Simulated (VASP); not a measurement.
# LiAlF (an interface model) in VASP: single point with PBE+D3(BJ)

Aim: the single point of LiAlF (an interface model) with PBE+D3(BJ).

Program: VASP 6.6.1. These are calculated values, not measurements. Logs are shortened: lines on timing, memory, paths and dates and some standing lists are left out, and cuts for length are marked.

## (1) The cell of the first run

The cell holds layers of an interface, 12 atoms: a = 2.876 Å, b = 2.876 Å, c = 25.912 Å, α = 90.00°, β = 90.00°, γ = 90.00°.

## (2) Single point, PBE+D3(BJ)

File INCAR:

```
PREC = Accurate
ENCUT = 650
EDIFF = 1E-6
ISMEAR = 1
SIGMA = 0.1
LREAL = F
LASPH = T
NELM = 120
ALGO = Normal
ISIF = 2
LWAVE = F
LCHARG = T
LDIPOL = T
IDIPOL = 3
DIPOL = 0.5 0.5 0.450
GGA = PE
IVDW = 12
LELF = T
LVHAR = T
LVACPOTAV = T
NBANDS = 38
GGA_COMPAT = F
NELMDL = -8
```

File KPOINTS:

```
regular mesh
0
Gamma
  12 12 1
```

File POSCAR:

```
LiAlF
1.0
    2.8758975626      0.0000000000      0.0000000000
    0.0000000000      2.8758975626      0.0000000000
    0.0000000000      0.0000000000     25.9119087061
Li F Al
4 4 4
Direct
    0.0000000000      0.0000000000      0.2125047590
    0.5000000000      0.5000000000      0.2885541400
    0.0000000000      0.0000000000      0.3677102285
    0.5000000000      0.5000000000      0.4441646207
    0.5000000000      0.5000000000      0.2098367037
    0.0000000000      0.0000000000      0.2891015836
    0.5000000000      0.5000000000      0.3672437487
    0.0000000000      0.0000000000      0.4462938411
    0.0000000000      0.0000000000      0.5770240781
    0.5000000000      0.5000000000      0.6554342833
    0.0000000000      0.0000000000      0.7320191714
    0.5000000000      0.5000000000      0.8102560161
```

Potentials or basis: VASP PAW PBE potentials, release 64 (Li_sv, F, Al).

The run is started by

```bash
> cat potpaw_PBE.64/Li_sv/POTCAR potpaw_PBE.64/F/POTCAR potpaw_PBE.64/Al/POTCAR > POTCAR
> mpirun -np 1 vasp_std > vasp.out
```

OUTCAR:

```text
PREC = Accurate
   ENCUT = 650
   EDIFF = 1E-6
   ISMEAR = 1
   LREAL = F
   LASPH = T
   NELM = 120
   ISIF = 2
   GGA = PE
   IVDW = 12
   NELMDL = -8
 IVDW          = 12

 ion  position               nearest neighbor table
   1  0.000  0.000  0.213-   6 1.98   5 2.03   5 2.03   5 2.03   5 2.03
   2  0.500  0.500  0.289-   6 2.03   6 2.03   6 2.03   6 2.03   7 2.04   5 2.04
   3  0.000  0.000  0.368-   7 2.03   7 2.03   7 2.03   7 2.03   8 2.04   6 2.04
   4  0.500  0.500  0.444-   7 1.99   8 2.03   8 2.03   8 2.03   8 2.03
   5  0.500  0.500  0.210-   1 2.03   1 2.03   1 2.03   1 2.03   2 2.04
   6  0.000  0.000  0.289-   1 1.98   2 2.03   2 2.03   2 2.03   2 2.03   3 2.04
   7  0.500  0.500  0.367-   4 1.99   3 2.03   3 2.03   3 2.03   3 2.03   2 2.04
   8  0.000  0.000  0.446-   4 2.03   4 2.03   4 2.03   4 2.03   3 2.04
   9  0.000  0.000  0.577-  10 2.87  10 2.87  10 2.87  10 2.87
  10  0.500  0.500  0.655-  11 2.84  11 2.84  11 2.84  11 2.84   9 2.87   9 2.87   9 2.87   9 2.87

  11  0.000  0.000  0.732-  10 2.84  10 2.84  10 2.84  10 2.84  12 2.87  12 2.87  12 2.87  12 2.87

  12  0.500  0.500  0.810-  11 2.87  11 2.87  11 2.87  11 2.87

  LATTYP: Found a simple tetragonal cell.
 ALAT       =     2.8758975626
 C/A-ratio  =     9.0100249199

  Lattice vectors:

 A1 = (   2.8758975626,   0.0000000000,   0.0000000000)
 A2 = (   0.0000000000,   2.8758975626,   0.0000000000)
 A3 = (   0.0000000000,   0.0000000000,  25.9119087061)

Analysis of symmetry for initial positions (statically):
=====================================================================
 Subroutine PRICEL returns:
 Original cell was already a primitive cell.

 Routine SETGRP: Setting up the symmetry group for a
 simple tetragonal supercell.

 Subroutine GETGRP returns: Found  8 space group operations
 (whereof  8 operations were pure point group operations)
 out of a pool of 16 trial point group operations.

The static configuration has the point symmetry C_4v.

Analysis of symmetry for dynamics (positions and initial velocities):
=====================================================================
 Subroutine PRICEL returns:
 Original cell was already a primitive cell.

 Routine SETGRP: Setting up the symmetry group for a
 simple tetragonal supercell.

 Subroutine GETGRP returns: Found  8 space group operations
 (whereof  8 operations were pure point group operations)
 out of a pool of 16 trial point group operations.

The dynamic configuration has the point symmetry C_4v.

 Subroutine INISYM returns: Found  8 space group operations
 (whereof  8 operations are pure point group operations),
 and found     1 'primitive' translations

----------------------------------------------------------------------------------------

                                     Primitive cell

  volume of cell :     214.3119

  direct lattice vectors                    reciprocal lattice vectors
     2.875897563  0.000000000  0.000000000     0.347717531  0.000000000  0.000000000
     0.000000000  2.875897563  0.000000000     0.000000000  0.347717531  0.000000000
     0.000000000  0.000000000 25.911908706     0.000000000  0.000000000  0.038592294

  length of vectors
     2.875897563  2.875897563 25.911908706     0.347717531  0.347717531  0.038592294

  position of ions in fractional coordinates (direct lattice)
     0.000000000  0.000000000  0.212504759
     0.500000000  0.500000000  0.288554140
     0.000000000  0.000000000  0.367710229
     0.500000000  0.500000000  0.444164621
     0.500000000  0.500000000  0.209836704
     0.000000000  0.000000000  0.289101584
     0.500000000  0.500000000  0.367243749
     0.000000000  0.000000000  0.446293841
     0.000000000  0.000000000  0.577024078
     0.500000000  0.500000000  0.655434283
     0.000000000  0.000000000  0.732019171
     0.500000000  0.500000000  0.810256016

  ion indices of the primitive-cell ions
   primitive index   ion index
                 1           1
                 2           2
                 3           3
                 4           4
                 5           5
                 6           6
                 7           7
                 8           8
                 9           9
                10          10
                11          11
                12          12

----------------------------------------------------------------------------------------

 KPOINTS: regular mesh

Automatic generation of k-mesh.
 Grid dimensions read from file:
 generate k-points for:   12   12    1

 Generating k-lattice:

  Cartesian coordinates                     Fractional coordinates (reciprocal lattice)
     0.028976461  0.000000000  0.000000000     0.083333333  0.000000000  0.000000000
     0.000000000  0.028976461  0.000000000     0.000000000  0.083333333  0.000000000
     0.000000000  0.000000000  0.038592294     0.000000000  0.000000000  1.000000000

  Length of vectors
     0.028976461  0.028976461  0.038592294

  Shift w.r.t. Gamma in fractional coordinates (k-lattice)
     0.000000000  0.000000000  0.000000000

 Subroutine IBZKPT returns following result:
 ===========================================

 Found     28 irreducible k-points:

 Following reciprocal coordinates:
            Coordinates               Weight
  0.000000  0.000000  0.000000      1.000000
  0.083333  0.000000  0.000000      4.000000
  0.166667  0.000000  0.000000      4.000000
  0.250000  0.000000  0.000000      4.000000
  0.333333  0.000000  0.000000      4.000000
  0.416667  0.000000  0.000000      4.000000
[... 16 lines left out ...]
  0.333333  0.333333  0.000000      4.000000
  0.416667  0.333333  0.000000      8.000000
 [... further k-points ...]
   k-points           NKPTS =     28   k-points in BZ     NKDIM =     28   number of bands    NBANDS=     38
   number of dos      NEDOS =    301   number of ions     NIONS =     12
   total plane-waves  NPLWV = 124416
   dimension x,y,z NGX =    24 NGY =   24 NGZ =  216
   dimension x,y,z NGXF=    48 NGYF=   48 NGZF=  432
   ions per type =               4   4   4
   NGX,Y,Z   is equivalent  to a cutoff of  13.87, 13.87, 13.86 a.u.
   NGXF,Y,Z  is equivalent  to a cutoff of  27.75, 27.75, 27.72 a.u.
 SYSTEM =  unknown system
   PREC   = accura    normal or accurate (medium, high low for compatibility)
   ISTART =      0    job   : 0-new  1-cont  2-samecut
   ICHARG =      2    charge: 1-file 2-atom 10-const
   ISPIN  =      1    spin polarized calculation?
   LNONCOLLINEAR =      F non collinear calculations
   LSORBIT =      F    spin-orbit coupling
   LASPH  =      T    aspherical Exc in radial PAW
   ENCUT  =  650.0 eV  47.77 Ry    6.91 a.u.   5.98  5.98 53.87*2*pi/ulx,y,z
   NELM   =    120;   NELMIN=  2; NELMDL= -8     # of ELM steps
   EDIFF  = 0.1E-05   stopping-criterion for ELM
   LREAL  =      F    real-space projection
   EDIFFG = 0.1E-04   stopping-criterion for IOM
   NSW    =      0    number of steps for IOM
   IBRION =     -1    ionic relax: 0-MD 1-quasi-New 2-CG
   NFREE  =      0    steps in history (QN), initial steepest desc. (CG)
   ISIF   =      2    stress and relaxation
   ISYM   =      2    0-nonsym 1-usesym 2-fastsym
   POTIM  = 0.5000    time-step for ionic-motion
   TEBEG  =    0.0;   TEEND  =   0.0 temperature during run
   PSTRESS=    0.0 pullay stress
   NELECT =      52.0000    total number of electrons
   NUPDOWN=      -1.0000    fix difference up-down
   EMIN   =  10.00;   EMAX   =-10.00  energy-range for DOS
   EFERMI =   0.00;   METHOD = LEGACY
   ISMEAR =     1;   SIGMA  =   0.10  broadening in eV -4-tet -1-fermi 0-gaus
   EFERMI_NEDOS =   21; number of points for ismear=-14 and -15
   IALGO  =     38    algorithm
   IMIX   =      4    mixing-type and parameters
     AMIX     =   0.40;   BMIX     =  1.00
     AMIX_MAG =   1.60;   BMIX_MAG =  1.00
  volume/ion in A,a.u.               =      17.86       120.52
  Fermi-wavevector in a.u.,A,eV,Ry     =   1.021082  1.929565 14.185544  1.042608
  Thomas-Fermi vector in A             =   2.154687
   LORBIT       =      0    0 simple, 1 ext, 2 COOP (PROOUT), +10 PAW based schemes
   GGA     = PE    functional components
   LHFCALC =     F    Hartree Fock is set to
   AEXX    =    0.0000 exact exchange contribution
   IVDW    =    12    specifies the selected vdW correction
   LEPSILON=     F    determine dielectric tensor
   LRPA    =     F    only Hartree local field effects (RPA)
 non-spin polarized calculation
 Methfessel and Paxton  Order N= 1 SIGMA  =   0.10
  energy-cutoff  :      650.00
  volume of cell :      214.31
 maximum number of plane-waves:      8145
 NGX is ok and might be reduce to    24
   NGX = 11   NGY = 11   NGZ =107

 dipolmoment           0.000000      0.000000     -0.006059 electrons x Angstroem

 number of electron      51.9999953 magnetization

 dipolmoment           0.000000      0.000000      0.009317 electrons x Angstroem

 Free energy of the ion-electron system (eV)
  ---------------------------------------------------
  ext. energy  EPLUGINS =         0.00000000
  ---------------------------------------------------
  free energy    TOTEN  =       -52.28516988 eV

  energy without entropy =      -52.28226712  energy(sigma->0) =      -52.28420230

 E-fermi :   1.8351     XC(G=0):  -7.0839

 val. band max:        1.8303494527   @ k =   0.5000   0.0000   0.0000
 cond. band min:       1.8372355580   @ k =   0.4167   0.2500   0.0000
 fundamental gap:      0.0068861053
 Fermi energy:         1.8350606990

 k-point     1 :       0.0000    0.0000    0.0000
  band No.  band energies     occupation
      1     -43.1875      2.00000
      2     -43.1409      2.00000
      3     -43.0524      2.00000
      4     -43.0202      2.00000
      5     -21.9276      2.00000
      6     -21.6392      2.00000
[... 30 lines left out ...]
     37       8.9125      0.00000
     38       9.3756      0.00000
[... 941 lines left out ...]
     37       8.3289      0.00000
     38       8.8020      0.00000

 [... further k-points ...]

------------------------ aborting loop because EDIFF is reached ----------------------------------------

 Edisp (eV)   -2.17074

 E8    (eV) :    -0.8962

  FORCE on cell =-STRESS in cart. coord.  units (eV):
  Direction    XX          YY          ZZ          XY          YZ          ZX
  --------------------------------------------------------------------------------------
  -------------------------------------------------------------------------------------
  Total      -5.64005    -5.64005    -2.14394     0.00000     0.00000    -0.00000
  in kB     -42.16456   -42.16456   -16.02791     0.00000     0.00000    -0.00000
  external pressure =      -33.45 kB  Pullay stress =        0.00 kB

 VOLUME and BASIS-vectors are now :
 -----------------------------------------------------------------------------
  energy-cutoff  :      650.00
  volume of cell :      214.31
      direct lattice vectors                 reciprocal lattice vectors
     2.875897563  0.000000000  0.000000000     0.347717531  0.000000000  0.000000000
     0.000000000  2.875897563  0.000000000     0.000000000  0.347717531  0.000000000
     0.000000000  0.000000000 25.911908706     0.000000000  0.000000000  0.038592294

 POSITION                                       TOTAL-FORCE (eV/Angst)
 -----------------------------------------------------------------------------------
      0.00000      0.00000      5.50640        -0.000000     -0.000000      0.055130
      1.43795      1.43795      7.47699        -0.000000     -0.000000      0.030683
      0.00000      0.00000      9.52807        -0.000000     -0.000000     -0.030640
      1.43795      1.43795     11.50915         0.000000     -0.000000     -0.015716
      1.43795      1.43795      5.43727         0.000000      0.000000      0.042985
      0.00000      0.00000      7.49117        -0.000000     -0.000000      0.019922
      1.43795      1.43795      9.51599        -0.000000     -0.000000      0.001430
      0.00000      0.00000     11.56433        -0.000000     -0.000000     -0.008222
      0.00000      0.00000     14.95180        -0.000000     -0.000000      0.013362
      1.43795      1.43795     16.98355        -0.000000      0.000000      0.019196
      0.00000      0.00000     18.96801        -0.000000     -0.000000     -0.041874
      1.43795      1.43795     20.99528        -0.000000     -0.000000     -0.086256
 -----------------------------------------------------------------------------------
    total drift:                                0.000000     -0.000000     -0.002112

  FREE ENERGIE OF THE ION-ELECTRON SYSTEM (eV)
  ---------------------------------------------------
  free  energy   TOTEN  =       -54.4559140668 eV

  energy  without entropy=      -54.4530113050  energy(sigma->0) =      -54.45494648
```

Run time: 15 min. Hardware: 1 thread of Intel Xeon 8259CL, shared host; peak memory 0.51 GiB.

Results:

```
Free energy                : -54.4559 eV
Largest force              : 0.086 eV/Å
Band gap on the k mesh     : zero (bands 26 and 27 overlap by 2.81 eV)
Dispersion energy per atom : -0.181 eV
```

Forces on the atoms (eV/Å):
```
Li   0.000  0.000  0.055
Li   0.000  0.000  0.031
Li   0.000  0.000 -0.031
Li   0.000  0.000 -0.016
F    0.000  0.000  0.043
F    0.000  0.000  0.020
F    0.000  0.000  0.001
F    0.000  0.000 -0.008
Al   0.000  0.000  0.013
Al   0.000  0.000  0.019
Al   0.000  0.000 -0.042
Al   0.000  0.000 -0.086
```
